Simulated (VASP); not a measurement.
A run of VASP 6.6.1:

The input INCAR:

```
PREC     = Accurate       # precision mode
ENCUT    = 520            # plane-wave cutoff, eV
EDIFF    = 1E-6           # SCF threshold, eV
ISMEAR   = -1             # smearing method
SIGMA    = 0.19           # smearing width, eV
LREAL    = Auto         
LASPH    = T              # aspherical terms in the spheres
NELM     = 60             # most SCF steps
ALGO     = Normal         # electronic algorithm
ISIF     = 2              # what is computed and relaxed
LWAVE    = F              # write WAVECAR
LCHARG   = F              # write CHGCAR
GGA      = PS             # functional
NBANDS   = 46             # bands
```

KPOINTS

```
regular mesh
0
Gamma
  2 2 2
```

The input POSCAR:

```
BeTe
1.0
    0.0000000000      5.4829630000      5.4829630000
    5.4829630000      0.0000000000      5.4829630000
    5.4829630000      5.4829630000      0.0000000000
Be Te
8 8
Direct
   -0.0531144383     -0.0255776849      0.0233290832
    0.0672418362     -0.0284135603      0.4874157458
   -0.0662624388      0.4405525808     -0.0555180657
   -0.0405881820      0.6256647181      0.4369304517
    0.4270647094      0.1247962096     -0.0202091460
    0.4478435291      0.1329280354      0.4479846937
    0.5597864695      0.4426693195     -0.0255840683
    0.4403004361      0.4143006254      0.4272965183
    0.2221577093      0.2933403891      0.2536000152
    0.2540863398      0.2305671222      0.7737466038
    0.2774886498      0.7643644504      0.2014429060
    0.2836520144      0.7370400822      0.7071637179
    0.8357456543      0.2014045143      0.3017068508
    0.7506735865      0.2449400990      0.7632521868
    0.7404252956      0.7653331784      0.2445240831
    0.7013186119      0.7411122417      0.7444217661
```

Potentials or basis: VASP PAW PBE potentials, release 64 (Be, Te).

Run with:

```console
$ cat potpaw_PBE.64/Be/POTCAR potpaw_PBE.64/Te/POTCAR > POTCAR
$ mpirun -np 1 vasp_std > vasp.out
```

Hardware: 1 thread of Intel(R) Xeon(R) Platinum 8259CL CPU @ 2.50GHz (Skylake/Cascade Lake), with other jobs on the host.

**Question.** How long does it take, and how much memory?

**Answer.** Wall time 5 min on 1 thread of Intel(R) Xeon(R) Platinum 8259CL CPU @ 2.50GHz (Skylake/Cascade Lake) (shared host), peak memory 0.5 GiB. Counts: scf iterations 15, k points 8.
